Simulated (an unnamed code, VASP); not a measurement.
# Two plane-wave programs on Al2Cu

```xyz
6
Lattice="5.4674 0.0000 0.0000 -2.7337 4.7349 0.0000 0.0000 0.0000 4.0275" Properties=species:S:1:pos:R:3 pbc="T T T"
Al    2.7337    0.0000    2.0138
Al   -1.3669    2.3675    2.0138
Al    1.3669    2.3675    2.0138
Al    0.0000    0.0000    2.0138
Cu    0.0000    3.1566    0.0000
Cu    2.7337    1.5783    0.0000
```

Alike in both runs: functional PBE; k mesh 12 × 12 × 10; occupations gaussian, width 0.1 eV; no spin polarisation.

The unnamed code relaxed the structure, and its values are those at the end. VASP's run is a single point on that final structure, the one shown.

|  | VASP | unnamed code |
| --- | --- | --- |
| version | VASP 6.6.1 | unnamed code |
| potentials or method | VASP PAW PBE potentials, release 64 (Al, Cu) | scalar-relativistic, plane waves, PAW |
| plane-wave cutoff (eV) | 520 | 420 |
| valence electrons in the cell | 34 | 50 |

|  | VASP | unnamed code | unnamed code less VASP |
| --- | --- | --- | --- |
| gap on the k mesh at the Fermi level (eV) | none | none | - |
| pressure (GPa) | 0.1 | 0.0 | -0.15 |

A gap of «none» marks a metal or a gap that the smearing closes. VASP's potentials hold 34 valence electrons a cell and the unnamed code's 50, so a difference there can come from the potentials and not from the codes.

Time and hardware:

- unnamed code: 64 s of wall time on 1 thread of an Intel Xeon Platinum 8488C (Sapphire Rapids), started by `dft run input.yaml --threads 1 --pin off --max-ram 2560MiB --backend cpu --events-out ev --progress --plain --runs-dir out`.

Each run was timed once on a host shared with other jobs, which can slow it. The unnamed code's time covers its whole relaxation, of 4 steps. The unnamed code was a development build. These times show the scale of the cost.
